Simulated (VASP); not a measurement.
ZrSnTe, 6 atoms in the cell. Symmetry: P4/nmm, No. 129, tetragonal system. Conventional cell: a = 3.922 Å, b = 3.922 Å, c = 8.426 Å, α = 90.00°, β = 90.00°, γ = 90.00°. Within 4.0 Å of Zr (site symmetry 4mm) lie 5 Te at 2.94 to 2.98 Å and 4 Sn at 2.97 Å and 4 Zr at 3.92 Å. Sn (site symmetry -4m2) has 8 Sn at 2.77 to 3.92 Å and 4 Zr at 2.97 Å and 4 Te at 3.77 Å within 4.0 Å. Te (site symmetry 4mm) has 5 Zr at 2.94 to 2.98 Å and 8 Te at 3.42 to 3.92 Å and 4 Sn at 3.77 Å within 4.0 Å. 

```yaml
Program: VASP 6.6.1
Task: single point
Functional: r2SCAN
Potentials_or_basis: VASP PAW PBE potentials, release 64 (Zr_sv, Sn_d, Te)
Cutoff: 520 eV
k_mesh: 10 × 10 × 4
Occupations: gaussian, width 0.1 eV
Spin: no spin polarisation
Dipole_correction: no
Further_INCAR_settings: ALGO = Normal; EDIFF = 1e-06; NBANDS = 41
```

Potentials or basis: VASP PAW PBE potentials, release 64 (Zr_sv, Sn_d, Te).

Run with:

```sh
$ cat potpaw_PBE.64/Zr_sv/POTCAR potpaw_PBE.64/Sn_d/POTCAR potpaw_PBE.64/Te/POTCAR > POTCAR
$ cp INCAR.step1 INCAR
$ mpirun -np 1 vasp_std > vasp.out
$ cp INCAR.step2 INCAR
$ mpirun -np 1 vasp_std > vasp.out
```

Hardware: 1 thread of Intel Xeon 8259CL, with other jobs on the host.

Question: Estimate the wall time of this run.

Answer: Wall time 16 min on 1 thread of Intel Xeon 8259CL (shared host), peak memory 0.46 GiB. Counts: k points 63.
